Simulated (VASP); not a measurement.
# TiO (F-43m) in VASP: notebook, part 2 of 3

VASP 6.6.1. The steps go on from the part before.

### 3 Single point, r2SCAN, collinear spin

Input file POSCAR:

```
TiO
1.0
    0.0000000000      2.4692916300      2.4692916300
    2.4692916300      0.0000000000      2.4692916300
    2.4692916300      2.4692916300      0.0000000000
Ti O
1 1
Direct
    0.0000000000      0.0000000000      0.0000000000
    0.2500000000      0.2500000000      0.2500000000
```

Input file INCAR.step1:

```
ALGO     = Normal         # electronic algorithm
EDIFF    = 1E-5           # SCF threshold, eV
ENCUT    = 660            # plane-wave cutoff, eV
GGA      = PE             # functional
GGA_COMPAT= False        
ISMEAR   = 0              # smearing method
ISPIN    = 2              # spin polarisation
LASPH    = True           # aspherical terms in the spheres
LCHARG   = False          # write CHGCAR
LMAXMIX  = 4              # l up to which the mixer works
LREAL    = False          # projectors in reciprocal space
LWAVE    = True           # write WAVECAR
MAGMOM   = 0.67 -0.01     # initial moments
NBANDS   = 20             # bands
NELM     = 200            # most SCF steps
PREC     = Accurate       # precision mode
SIGMA    = 0.05           # smearing width, eV
```

Input file INCAR.step2:

```
ALGO     = Normal         # electronic algorithm
EDIFF    = 1E-6           # SCF threshold, eV
ENCUT    = 660            # plane-wave cutoff, eV
GGA_COMPAT= False        
ISIF     = 2              # what is computed and relaxed
ISMEAR   = 0              # smearing method
ISPIN    = 2              # spin polarisation
ISTART   = 1            
LASPH    = True           # aspherical terms in the spheres
LCHARG   = False          # write CHGCAR
LMAXMIX  = 4              # l up to which the mixer works
LMIXTAU  = True         
LORBIT   = 11             # projections on sites
LREAL    = False          # projectors in reciprocal space
LWAVE    = False          # write WAVECAR
MAGMOM   = 0.67 -0.01     # initial moments
METAGGA  = R2SCAN         # meta-GGA
NBANDS   = 20             # bands
NELM     = 200            # most SCF steps
PREC     = Accurate       # precision mode
SIGMA    = 0.05           # smearing width, eV
```

Input file KPOINTS:

```
k-points
0
Gamma
  7 7 7
```

Potentials or basis: VASP PAW PBE potentials, release 64 (Ti_sv, O).

Launch:

```bash
cat potpaw_PBE.64/Ti_sv/POTCAR potpaw_PBE.64/O/POTCAR > POTCAR
cp INCAR.step1 INCAR
mpirun -np 1 vasp_std > vasp.out
cp INCAR.step2 INCAR
mpirun -np 1 vasp_std > vasp.out
```

OUTCAR:

```text
EDIFF = 1E-6
   ENCUT = 660
   ISIF = 2
   ISMEAR = 0
   ISPIN = 2
   ISTART = 1
   LASPH = True
   LORBIT = 11
   LREAL = False
   METAGGA = R2SCAN
   NELM = 200
   PREC = Accurate

 ion  position               nearest neighbor table
   1  0.000  0.000  0.000-   2 2.14   2 2.14   2 2.14   2 2.14
   2  0.250  0.250  0.250-   1 2.14   1 2.14   1 2.14   1 2.14

  LATTYP: Found a face centered cubic cell.
 ALAT       =     4.9385832600

  Lattice vectors:

 A1 = (   0.0000000000,   2.4692916300,   2.4692916300)
 A2 = (   2.4692916300,   0.0000000000,   2.4692916300)
 A3 = (   2.4692916300,   2.4692916300,   0.0000000000)

Analysis of symmetry for initial positions (statically):
=====================================================================
 Subroutine PRICEL returns:
 Original cell was already a primitive cell.

 Routine SETGRP: Setting up the symmetry group for a
 face centered cubic supercell.

 Subroutine GETGRP returns: Found 24 space group operations
 (whereof 24 operations were pure point group operations)
 out of a pool of 48 trial point group operations.

The static configuration has the point symmetry T_d .

Analysis of symmetry for dynamics (positions and initial velocities):
=====================================================================
 Subroutine PRICEL returns:
 Original cell was already a primitive cell.

 Routine SETGRP: Setting up the symmetry group for a
 face centered cubic supercell.

 Subroutine GETGRP returns: Found 24 space group operations
 (whereof 24 operations were pure point group operations)
 out of a pool of 48 trial point group operations.

The dynamic configuration has the point symmetry T_d .

Analysis of structural, dynamic, and magnetic symmetry:
=====================================================================
 Subroutine PRICEL returns:
 Original cell was already a primitive cell.

[... 145 lines left out ...]
  ext. energy  EPLUGINS =         0.00000000
  ---------------------------------------------------
  free energy    TOTEN  =       -23.18080536 eV

  energy without entropy =      -23.17867306  energy(sigma->0) =      -23.17973921

 E-fermi :   6.5425     XC(G=0): -10.9778

 val. band max:        6.5253334025   @ k =  -0.2857   0.2857   0.0000
 cond. band min:       6.5509791077   @ k =   0.4286   0.0000   0.0000
 fundamental gap:      0.0256457052
 Fermi energy:         6.5424662866

 spin component 1

 k-point     1 :       0.0000    0.0000    0.0000
  band No.  band energies     occupation
      1     -53.6270      1.00000
      2     -28.7671      1.00000
      3     -28.7671      1.00000
      4     -28.7671      1.00000
      5     -14.9433      1.00000
      6       0.1998      1.00000
[... 436 lines left out ...]
      6      -0.1369      1.00000
[... 12 lines left out ...]
     19      25.8710      0.00000
     20      26.7354      0.00000
 Fermi energy:         6.5424662866

 spin component 2

 k-point     1 :       0.0000    0.0000    0.0000
  band No.  band energies     occupation
      1     -54.3208      1.00000
      2     -29.4618      1.00000
      3     -29.4618      1.00000
      4     -29.4618      1.00000
      5     -14.9132      1.00000
      6       0.1451      1.00000
[... 449 lines left out ...]
     19      25.5094      0.00000
     20      26.4810      0.00000

------------------------ aborting loop because EDIFF is reached ----------------------------------------

  FORCE on cell =-STRESS in cart. coord.  units (eV):
  Direction    XX          YY          ZZ          XY          YZ          ZX
  --------------------------------------------------------------------------------------
  -------------------------------------------------------------------------------------
  Total       -4.4465711     -4.4465711     -4.4465711     -0.0000000     -0.0000000      0.0000000
  in kB     -236.5858020   -236.5858020   -236.5858020     -0.0000000     -0.0000000      0.0000000
  external PRESSURE =    -236.5858020 kB  Pullay stress =       0.0000000 kB

 VOLUME and BASIS-vectors are now :
 -----------------------------------------------------------------------------
  energy-cutoff  :      660.00
  volume of cell :       30.11
      direct lattice vectors                 reciprocal lattice vectors
     0.000000000  2.469291630  2.469291630    -0.202487221  0.202487221  0.202487221
     2.469291630  0.000000000  2.469291630     0.202487221 -0.202487221  0.202487221
     2.469291630  2.469291630  0.000000000     0.202487221  0.202487221 -0.202487221

 POSITION                                       TOTAL-FORCE (eV/Angst)
 -----------------------------------------------------------------------------------
      0.00000      0.00000      0.00000         0.000000      0.000000      0.000000
      1.23465      1.23465      1.23465        -0.000000     -0.000000     -0.000000
 -----------------------------------------------------------------------------------
    total drift:                               -0.000000     -0.000000     -0.000000

  FREE ENERGIE OF THE ION-ELECTRON SYSTEM (eV)
  ---------------------------------------------------
  free  energy   TOTEN  =       -23.1808053641 eV

  energy  without entropy=      -23.1786730639  energy(sigma->0) =      -23.17973921

 total charge

# of ion       s       p       d       tot
------------------------------------------
    1        2.128   6.097   1.794  10.019
    2        1.560   3.436   0.000   4.996
--------------------------------------------------
tot          3.688   9.533   1.794  15.015

 magnetization (x)

# of ion       s       p       d       tot
------------------------------------------
    1       -0.005  -0.001  -0.510  -0.516
    2        0.001   0.024   0.000   0.025
--------------------------------------------------
tot         -0.004   0.023  -0.510  -0.491
```

OUTCAR.step1:

```text
EDIFF = 1E-5
   ENCUT = 660
   GGA = PE
   ISMEAR = 0
   ISPIN = 2
[... 1156 lines left out ...]
 -----------------------------------------------------------------------------------
      0.00000      0.00000      0.00000        -0.000000      0.000000     -0.000000
      1.23465      1.23465      1.23465         0.000000     -0.000000      0.000000
 -----------------------------------------------------------------------------------
    total drift:                               -0.000000     -0.000000     -0.000000

  FREE ENERGIE OF THE ION-ELECTRON SYSTEM (eV)
  ---------------------------------------------------
  free  energy   TOTEN  =       -16.7710963153 eV

  energy  without entropy=      -16.7689439470  energy(sigma->0) =      -16.77002013
```

Run time: 3.3 min. Hardware: 1 thread of Intel Xeon (Emerald Rapids), shared host; peak memory 0.21 GiB.

What came out:

```yaml
Free_energy: -23.1808 eV
Pressure: -23.7 GPa
Net_moment: -0.57 μB per cell
Site_moments: Ti -0.52; O +0.03 μB
Valence_electrons_inside_the_program's_atomic_spheres: Ti 10.02; O 5.00
```

Levels at points of the mesh, in eV from the Fermi level:
Spin up:
```csv
k point,band 6,band 7,band 8,band 9,band 10,band 11,band 12,band 13
"(0.00, 0.00, 0.00)",-6.34,-6.34,-6.34,-1.24,1.11,1.11,2.79,2.79
```
Spin down:
```csv
k point,band 6,band 7,band 8,band 9,band 10,band 11,band 12,band 13
"(0.00, 0.00, 0.00)",-6.40,-6.40,-6.40,-1.35,0.12,0.12,2.44,2.44
```

Caveat: the cell stands under tension; the PAW data sets were made with another functional, which shifts forces and pressure a little; semilocal functionals often make such compounds metallic where correlation or magnetic order opens a gap, which also shifts bond lengths.

### 4 Single point, r2SCAN, collinear spin

POSCAR is that of step 3.

Input file INCAR.step1:

```
PREC = Accurate ; ENCUT = 660
ISMEAR = 0 ; SIGMA = 0.05
LREAL = False ; LASPH = True
NELM = 200 ; ISPIN = 2
MAGMOM = 1.26 0.05 ; LMAXMIX = 4
NBANDS = 20 ; GGA = PE
ALGO = Normal ; EDIFF = 1E-5
LWAVE = True ; LCHARG = False
GGA_COMPAT = False
```

Input file INCAR.step2:

```
PREC = Accurate ; ENCUT = 660
EDIFF = 1E-6 ; ISMEAR = 0
SIGMA = 0.05 ; LREAL = False
LASPH = True ; NELM = 200
ALGO = Normal ; ISIF = 2
LWAVE = False ; LCHARG = False
ISPIN = 2 ; MAGMOM = 1.26 0.05
LORBIT = 11 ; LMAXMIX = 4
METAGGA = R2SCAN ; LMIXTAU = True
NBANDS = 20 ; ISTART = 1
GGA_COMPAT = False
```

Input file KPOINTS:

```
regular mesh
0
Gamma
  7 7 7
```

Launch:

```bash
cat potpaw_PBE.64/Ti_sv/POTCAR potpaw_PBE.64/O/POTCAR > POTCAR
cp INCAR.step1 INCAR
mpirun -np 1 vasp_std > vasp.out
cp INCAR.step2 INCAR
mpirun -np 1 vasp_std > vasp.out
```

Run time: 5.1 min. Hardware: 1 thread of Intel Xeon 8481C, shared host; peak memory 0.21 GiB.

Results (log left out):

```yaml
Free_energy: -23.1808 eV
Pressure: -23.7 GPa
Net_moment: -0.57 μB per cell
Site_moments: Ti -0.52; O +0.03 μB
Valence_electrons_inside_the_program's_atomic_spheres: Ti 10.02; O 5.00
```

Levels at points of the mesh, in eV from the Fermi level:
Spin up:
| k point | band 5 | band 6 | band 7 | band 8 | band 9 | band 10 | band 11 | band 12 | band 13 | band 14 |
| --- | --- | --- | --- | --- | --- | --- | --- | --- | --- | --- |
| (0.00, 0.00, 0.00) | -21.49 | -6.34 | -6.34 | -6.34 | -1.24 | 1.11 | 1.11 | 2.79 | 2.79 | 2.79 |
Spin down:
| k point | band 6 | band 7 | band 8 | band 9 | band 10 | band 11 | band 12 | band 13 |
| --- | --- | --- | --- | --- | --- | --- | --- | --- |
| (0.00, 0.00, 0.00) | -6.40 | -6.40 | -6.40 | -1.35 | 0.12 | 0.12 | 2.44 | 2.44 |

Caveat: the cell stands under tension; the PAW data sets were made with another functional, which shifts forces and pressure a little; semilocal functionals often make such compounds metallic where correlation or magnetic order opens a gap, which also shifts bond lengths.

(Part 2 of 3 ends here.)
